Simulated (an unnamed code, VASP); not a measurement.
Two plane-wave programs on AlSe4

```xyz
5
Lattice="-2.8170 2.8170 3.7922 2.8170 -2.8170 3.7922 2.8170 2.8170 -3.7922" Properties=species:S:1:pos:R:3 pbc="T T T"
Al    0.0000    0.0000    0.0000
Se    1.4085    1.4085    1.8961
Se    1.4085    1.4085   -1.8961
Se    1.4085   -1.4085    1.8961
Se   -1.4085    1.4085    1.8961
```

Alike in both runs: functional PBE; k mesh 10 × 10 × 10; occupations gaussian, width 0.1 eV; no spin polarisation.

The unnamed code relaxed the structure, and its values are those at the end. VASP's run is a single point on that final structure, the one shown.

|  | VASP | unnamed code |
| --- | --- | --- |
| version | VASP 6.6.1 | unnamed code |
| potentials or method | VASP PAW PBE potentials, release 64 (Al, Se) | scalar-relativistic, plane waves, PAW |
| plane-wave cutoff (eV) | 520 | 420 |
| valence electrons in the cell | 27 | 67 |

|  | VASP | unnamed code | unnamed code less VASP |
| --- | --- | --- | --- |
| gap on the k mesh at the Fermi level (eV) | none | none | - |
| pressure (GPa) | 0.0 | 0.0 | -0.03 |

A gap of «none» marks a metal or a gap that the smearing closes. VASP's potentials hold 27 valence electrons a cell and the unnamed code's 67, so a difference there can come from the potentials and not from the codes.

Run times:

- unnamed code: 268 s of wall time on 1 thread of an Intel Xeon at 2.5 GHz (Skylake/Cascade Lake), started by `dft run input.yaml --threads 1 --pin off --max-ram 2560MiB --backend cpu --events-out ev --progress --plain --runs-dir out`.

Each run was timed once on a shared host, so it is rough. The unnamed code's time covers its whole relaxation, of 5 steps. The unnamed code was a development build.
